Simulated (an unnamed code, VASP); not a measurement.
**Sn: VASP beside the unnamed code**

```xyz
4
Lattice="3.4242 0.0000 0.0000 -1.7121 2.9654 0.0000 0.0000 0.0000 11.3027" Properties=species:S:1:pos:R:3 pbc="T T T"
Sn    0.0000    0.0000   11.3027
Sn    0.0000    0.0000    5.6514
Sn    0.0000    1.9770    2.8257
Sn    1.7121    0.9885    8.4770
```

Alike in both runs: task single point; functional RPBE; k mesh 12 × 12 × 4; occupations fermi-dirac, width 0.1 eV; no spin polarisation.

|  | VASP | unnamed code |
| --- | --- | --- |
| version | VASP 6.6.1 | unnamed code |
| potentials or method | VASP PAW PBE potentials, release 64 (Sn_d) | plane waves (420 eV) with PAW, scalar-relativistic |
| plane-wave cutoff (eV) | 520 | 420 |
| valence electrons in the cell | 56 | 56 |

```csv
,VASP,unnamed code,unnamed code less VASP
pressure (GPa),0.2,0.2,+0.04
"traceless stress, the component that is largest in VASP (GPa)",-0.09,-0.09,+0.001
```

VASP's potentials were made for PBE, not for RPBE. The functional is the same, so the differences come from potentials, cutoffs and numerics.
